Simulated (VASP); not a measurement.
Set up this calculation in VASP 6.6.1, as the native input.

- Task: single point
- Functional: PBE
- Potentials or basis: VASP PAW PBE potentials, release 64 (Te, O)
- Cutoff: 600 eV
- k mesh: 6 × 6 × 6
- Occupations: gaussian, width 0.1 eV
- Spin: no spin polarisation
- Dipole correction: no
- Further INCAR settings: ALGO = Normal; EDIFF = 1e-06; NBANDS = 16

The structure of Te2O lies in POSCAR:

```
Te2O
1.0
    4.9207722690     -0.0000000028      0.0000000000
   -2.4603861321      4.2615137926      0.0000000000
    0.0000000000      0.0000000000      3.1461005112
Te O
2 1
Direct
    0.3333333333      0.6666666667      0.5000000000
    0.6666666667      0.3333333333      0.5000000000
    0.0000000000      0.0000000000      0.0000000000
```

The cell was generated, and may not be a known phase.

These files were run (other wordings do the same):

INCAR

```
PREC = Accurate ; ENCUT = 600
EDIFF = 1E-6 ; ISMEAR = 0
SIGMA = 0.1 ; LREAL = False
LASPH = True ; NELM = 120
ALGO = Normal ; ISIF = 2
LWAVE = False ; LCHARG = False
GGA = PE ; NBANDS = 16
GGA_COMPAT = False
```

KPOINTS

```
regular mesh
0
Gamma
  6 6 6
```

Potentials or basis: VASP PAW PBE potentials, release 64 (Te, O).

Run with:

```sh
$ cat potpaw_PBE.64/Te/POTCAR potpaw_PBE.64/O/POTCAR > POTCAR
$ mpirun -np 1 vasp_std > vasp.out
```

Results of the run:

* Pressure: -0.3 GPa
* Band gap on the k mesh: zero (bands 9 and 10 overlap by 2.56 eV)

Caveat: spin-orbit coupling is left out, which moves the levels of the heavy elements.

Wall time 70 s on 1 thread of Intel Xeon 8481C, with other jobs on the host, peak memory 0.21 GiB.
